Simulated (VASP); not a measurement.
Here is a VASP 6.6.1 calculation.

INCAR

```
SYSTEM = ZrB2
  PREC = Accurate
  ENCUT = 600
  EDIFF = 1E-8
  ISMEAR = -1
  SIGMA = 0.05
  LREAL = .False.
  LASPH = .True.
  NELM = 100
  ALGO = Normal
  ISIF = 3
  LWAVE = .False.
  LCHARG = .True.
  GGA = PE
  NBANDS = 16
  IBRION = 6
  NFREE = 2
  POTIM = 0.015
  NSW = 1
```

KPOINTS

```
Automatic mesh
0
Gamma
  7 7 6
  0 0 0
```

The input POSCAR:

```
ZrB2
1.0
    3.1700000000      0.0000000000      0.0000000000
   -1.5850000000      2.7453005300      0.0000000000
    0.0000000000      0.0000000000      3.5330000000
Zr B
1 2
Direct
    0.0000000000      0.0000000000      0.0000000000
    0.6666666667      0.3333333333      0.5000000000
    0.3333333333      0.6666666667      0.5000000000
```

Potentials or basis: VASP PAW PBE potentials, release 64 (Zr_sv, B).

Run with:

```console
$ cat potpaw_PBE.64/Zr_sv/POTCAR potpaw_PBE.64/B/POTCAR > POTCAR
$ mpirun -np 1 vasp_std > vasp.out
```

Question: What does it give for the Voigt bulk modulus?

Answer: 243 GPa.

Question: Predict the highest phonon frequency at Γ, LO-TO splitting left out.

Answer: 753 cm⁻¹.

Elastic tensor in Voigt notation (GPa, in the Cartesian axes of the cell as first typed):
```
570  56 126   0   0   0
 56 570 126   0   0   0
126 126 434   0   0   0
  0   0   0 253   0   0
  0   0   0   0 253   0
  0   0   0   0   0 257
```

Note on the elastic constants: the cell is under a pressure of 0.94 GPa, the mean of the first three numbers on OUTCAR's first "in kB" line. By convention, VASP's IBRION = 6 tables give the curvature of the energy in logarithmic strain, while the moduli and stability follow from the slopes of stress against strain. In a stressed cell the two differ by the pressure in the nine constants of the upper-left block (C11, C12, …, C33). So 0.94 GPa was added to those nine, and the others, such as C44, are unchanged. That makes C11 570 GPa in place of 569, and the Voigt bulk modulus 243 GPa in place of 242.

Cost: the PBE elastic-constant run behind this (3 atoms in its input) took 17 min (wall time) on one MPI rank of AMD EPYC 7R13. The host was shared with other jobs.
